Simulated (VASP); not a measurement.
# BaTe (P4/mmm) in VASP: notebook

Runs on BaTe. Level: PBEsol. Tasks: single point.

Program: VASP 6.6.1. These are calculated values, not measurements. Logs are shortened: lines on timing, memory, paths and dates and some standing lists are left out, and cuts for length are marked.

## (1) The cell of the first run

The structure is tetragonal, space group P4/mmm (No. 123). Conventional cell: a = 4.092 Å, b = 4.092 Å, c = 4.262 Å, α = 90.00°, β = 90.00°, γ = 90.00°. Within 4.7 Å of Ba (site symmetry 4/mmm) lie 8 Te at 3.59 Å and 6 Ba at 4.09 to 4.26 Å. Within 4.7 Å of Te (site symmetry 4/mmm) lie 8 Ba at 3.59 Å and 6 Te at 4.09 to 4.26 Å.

## (2) Single point, PBEsol (strain -0.040 along x and y, +0.000 along z)

INCAR

```
ALGO = Normal
EDIFF = 1E-6
ENCUT = 520
GGA = PS
ISIF = 2
ISMEAR = 0
LASPH = T
LCHARG = F
LREAL = F
LWAVE = F
NBANDS = 15
NELM = 80
PREC = Accurate
SIGMA = 0.05
```

KPOINTS

```
k-points
0
Gamma
  6 6 6
```

POSCAR

```
BaTe
1.0
    4.0919673600      0.0000000000      0.0000000000
    0.0000000000      4.0919673600      0.0000000000
    0.0000000000      0.0000000000      4.2624660000
Ba Te
1 1
Direct
    0.0000000000      0.0000000000      0.0000000000
    0.5000000000      0.5000000000      0.5000000000
```

Potentials or basis: VASP PAW PBE potentials, release 64 (Ba_sv, Te).

Started as:

```console
$ cat potpaw_PBE.64/Ba_sv/POTCAR potpaw_PBE.64/Te/POTCAR > POTCAR
$ mpirun -np 1 vasp_std > vasp.out
```

OUTCAR:

```text
EDIFF = 1E-6
   ENCUT = 520
   GGA = PS
   ISIF = 2
   ISMEAR = 0
   LASPH = T
   LREAL = F
   NELM = 80
   PREC = Accurate

 ion  position               nearest neighbor table
   1  0.000  0.000  0.000-   2 3.59   2 3.59   2 3.59   2 3.59   2 3.59   2 3.59   2 3.59   2 3.59

   2  0.500  0.500  0.500-   1 3.59   1 3.59   1 3.59   1 3.59   1 3.59   1 3.59   1 3.59   1 3.59

  LATTYP: Found a simple tetragonal cell.
 ALAT       =     4.0919673600
 C/A-ratio  =     1.0416666667

  Lattice vectors:

 A1 = (   4.0919673600,   0.0000000000,   0.0000000000)
 A2 = (   0.0000000000,   4.0919673600,   0.0000000000)
 A3 = (   0.0000000000,   0.0000000000,   4.2624660000)

Analysis of symmetry for initial positions (statically):
=====================================================================
 Subroutine PRICEL returns:
 Original cell was already a primitive cell.

 Routine SETGRP: Setting up the symmetry group for a
 simple tetragonal supercell.

 Subroutine GETGRP returns: Found 16 space group operations
 (whereof 16 operations were pure point group operations)
 out of a pool of 16 trial point group operations.

The static configuration has the point symmetry D_4h.

Analysis of symmetry for dynamics (positions and initial velocities):
=====================================================================
 Subroutine PRICEL returns:
 Original cell was already a primitive cell.

 Routine SETGRP: Setting up the symmetry group for a
 simple tetragonal supercell.

 Subroutine GETGRP returns: Found 16 space group operations
 (whereof 16 operations were pure point group operations)
 out of a pool of 16 trial point group operations.

The dynamic configuration has the point symmetry D_4h.

 Subroutine INISYM returns: Found 16 space group operations
 (whereof 16 operations are pure point group operations),
 and found     1 'primitive' translations

----------------------------------------------------------------------------------------

                                     Primitive cell

  volume of cell :      71.3716

  direct lattice vectors                    reciprocal lattice vectors
     4.091967360  0.000000000  0.000000000     0.244381226  0.000000000  0.000000000
     0.000000000  4.091967360  0.000000000     0.000000000  0.244381226  0.000000000
     0.000000000  0.000000000  4.262466000     0.000000000  0.000000000  0.234605977

  length of vectors
[... 91 lines left out ...]
   TEBEG  =    0.0;   TEEND  =   0.0 temperature during run
   PSTRESS=    0.0 pullay stress
   NELECT =      16.0000    total number of electrons
   NUPDOWN=      -1.0000    fix difference up-down
   EMIN   =  10.00;   EMAX   =-10.00  energy-range for DOS
   EFERMI =   0.00;   METHOD = LEGACY
   ISMEAR =     0;   SIGMA  =   0.05  broadening in eV -4-tet -1-fermi 0-gaus
   EFERMI_NEDOS =   21; number of points for ismear=-14 and -15
   IALGO  =     38    algorithm
   IMIX   =      4    mixing-type and parameters
     AMIX     =   0.40;   BMIX     =  1.00
     AMIX_MAG =   1.60;   BMIX_MAG =  1.00
  volume/ion in A,a.u.               =      35.69       240.82
  Fermi-wavevector in a.u.,A,eV,Ry     =   0.994504  1.879340 13.456674  0.989038
  Thomas-Fermi vector in A             =   2.126459
   LORBIT       =      0    0 simple, 1 ext, 2 COOP (PROOUT), +10 PAW based schemes
   GGA     = PS    functional components
   LHFCALC =     F    Hartree Fock is set to
   AEXX    =    0.0000 exact exchange contribution
   IVDW    =     0    specifies the selected vdW correction
   LEPSILON=     F    determine dielectric tensor
   LRPA    =     F    only Hartree local field effects (RPA)
 non-spin polarized calculation
 Gauss-broadening in eV      SIGMA  =   0.05
  energy-cutoff  :      520.00
  volume of cell :       71.37
 maximum number of plane-waves:      1938
   NGX = 15   NGY = 15   NGZ = 15

 number of electron      16.0000000 magnetization

 Free energy of the ion-electron system (eV)
  ---------------------------------------------------
  ext. energy  EPLUGINS =         0.00000000
  ---------------------------------------------------
  free energy    TOTEN  =        -8.90688133 eV

  energy without entropy =       -8.90688132  energy(sigma->0) =       -8.90688132

 E-fermi :   4.6183     XC(G=0):  -9.2772

 val. band max:        4.4549787075   @ k =   0.5000   0.0000   0.5000
 cond. band min:       4.7765048813   @ k =   0.0000   0.0000   0.0000
 fundamental gap:      0.3215261738
 Fermi energy:         4.6183200782

 k-point     1 :       0.0000    0.0000    0.0000
  band No.  band energies     occupation
      1     -23.6485      2.00000
      2      -8.6865      2.00000
      3      -8.6364      2.00000
      4      -8.6364      2.00000
      5      -6.3502      2.00000
      6       3.7164      2.00000
      7       4.0826      2.00000
      8       4.0826      2.00000
      9       4.7765      0.00001
     10       4.8441      0.00000
     11       7.0258      0.00000
     12       8.9420      0.00000
     13       8.9420      0.00000
     14       9.2427      0.00000
[... 401 lines left out ...]
      2      -9.2583      2.00000
      3      -8.9390      2.00000
      4      -8.5328      2.00000
      5      -5.6279      2.00000
      6       1.6159      2.00000
      7       2.3741      2.00000
      8       4.1363      2.00000
      9       5.5537      0.00000
     10       7.4196      0.00000
     11       7.7442      0.00000
     12       7.8826      0.00000
     13       9.4080      0.00000
     14      11.3714      0.00000
     15      11.8304      0.00000

 [... further k-points ...]

------------------------ aborting loop because EDIFF is reached ----------------------------------------

  FORCE on cell =-STRESS in cart. coord.  units (eV):
  Direction    XX          YY          ZZ          XY          YZ          ZX
  --------------------------------------------------------------------------------------
  -------------------------------------------------------------------------------------
  Total        0.9226439      0.9226439     -0.4610392      0.0000000      0.0000000      0.0000000
  in kB       20.7118765     20.7118765    -10.3495920      0.0000000      0.0000000      0.0000000
  external PRESSURE =      10.3580536 kB  Pullay stress =       0.0000000 kB

 VOLUME and BASIS-vectors are now :
 -----------------------------------------------------------------------------
  energy-cutoff  :      520.00
  volume of cell :       71.37
      direct lattice vectors                 reciprocal lattice vectors
     4.091967360  0.000000000  0.000000000     0.244381226  0.000000000  0.000000000
     0.000000000  4.091967360  0.000000000     0.000000000  0.244381226  0.000000000
     0.000000000  0.000000000  4.262466000     0.000000000  0.000000000  0.234605977

 POSITION                                       TOTAL-FORCE (eV/Angst)
 -----------------------------------------------------------------------------------
      0.00000      0.00000      0.00000         0.000000      0.000000      0.000000
      2.04598      2.04598      2.13123         0.000000      0.000000      0.000000
 -----------------------------------------------------------------------------------
    total drift:                                0.000000     -0.000000     -0.000000

  FREE ENERGIE OF THE ION-ELECTRON SYSTEM (eV)
  ---------------------------------------------------
  free  energy   TOTEN  =        -8.9068813272 eV

  energy  without entropy=       -8.9068813153  energy(sigma->0) =       -8.90688132
```

Run time: 21 s. Hardware: 1 thread of Intel Xeon Platinum 8488C (Sapphire Rapids), shared host; peak memory 0.2 GiB.

Results:

```yaml
Free_energy: -8.9069 eV
Pressure: 1.0 GPa
Band_gap_on_the_k_mesh: 0.32 eV (least direct gap 0.62 eV)
```

Stress tensor (GPa, compression positive):
```
 2.07  0.00  0.00
 0.00  2.07  0.00
 0.00  0.00 -1.03
```

Caveat: the cell differs from its parent crystal (strain -0.040 along x and y, +0.000 along z); semilocal functionals underestimate gaps, and a narrow one can read as zero; the PAW data sets were made with another functional, which shifts forces and pressure a little; spin-orbit coupling is left out, which moves the levels of the heavy elements. A k mesh can miss the band edges.

## (3) Single point, PBEsol (strain +0.000 along x and y, -0.040 along z)

INCAR

```
PREC = Accurate
ENCUT = 520
EDIFF = 1E-7
ISMEAR = 0
SIGMA = 0.05
LREAL = F
LASPH = T
NELM = 80
ALGO = Normal
ISIF = 2
LWAVE = F
LCHARG = T
GGA = PS
LELF = T
LVHAR = T
NBANDS = 15
```

KPOINTS

```
regular mesh
0
Gamma
  6 6 6
```

POSCAR

```
BaTe
1.0
    4.2624660000      0.0000000000      0.0000000000
    0.0000000000      4.2624660000      0.0000000000
    0.0000000000      0.0000000000      4.0919673600
Ba Te
1 1
Direct
    0.0000000000      0.0000000000      0.0000000000
    0.5000000000      0.5000000000      0.5000000000
```

Potentials or basis: VASP PAW PBE potentials, release 64 (Ba_sv, Te).

Started as:

```console
$ cat potpaw_PBE.64/Ba_sv/POTCAR potpaw_PBE.64/Te/POTCAR > POTCAR
$ mpirun -np 1 vasp_std > vasp.out
```

It took 26 s on 1 thread of Intel Xeon Platinum 8488C (Sapphire Rapids), shared host; peak memory 0.2 GiB.

The run converged. Its results:

- Free energy: -8.9112 eV
- Pressure: -0.5 GPa
- Band gap on the k mesh: 0.35 eV (least direct gap 0.51 eV)

Stress tensor (GPa, compression positive):
```
-1.50  0.00  0.00
 0.00 -1.50  0.00
 0.00  0.00  1.56
```

Levels at points of the mesh, in eV from the valence-band top:
| k point | band 5 | band 6 | band 7 | band 8 | band 9 | band 10 | band 11 | band 12 |
| --- | --- | --- | --- | --- | --- | --- | --- | --- |
| (0.00, 0.00, 0.00) | -10.77 | -0.73 | -0.73 | -0.35 | 0.35 | 0.37 | 2.22 | 4.19 |
| (0.50, 0.00, 0.00) | -9.92 | -3.81 | -1.35 | -0.88 | 1.14 | 4.43 | 4.67 | 4.87 |
| (0.50, 0.50, 0.00) | -10.23 | -2.35 | -2.35 | 0.00 | 0.51 | 2.57 | 2.90 | 2.90 |
| (0.00, 0.00, 0.50) | -9.86 | -3.80 | -1.26 | -1.26 | 1.31 | 4.44 | 4.70 | 4.84 |
| (0.50, 0.00, 0.50) | -10.13 | -2.43 | -2.28 | -0.32 | 0.67 | 2.11 | 2.42 | 2.61 |
| (0.50, 0.50, 0.50) | -9.74 | -3.34 | -3.31 | -3.31 | 4.49 | 4.49 | 4.70 | 6.20 |

Caveat: the cell differs from its parent crystal (strain +0.000 along x and y, -0.040 along z); semilocal functionals underestimate gaps, and a narrow one can read as zero; the PAW data sets were made with another functional, which shifts forces and pressure a little; spin-orbit coupling is left out, which moves the levels of the heavy elements.
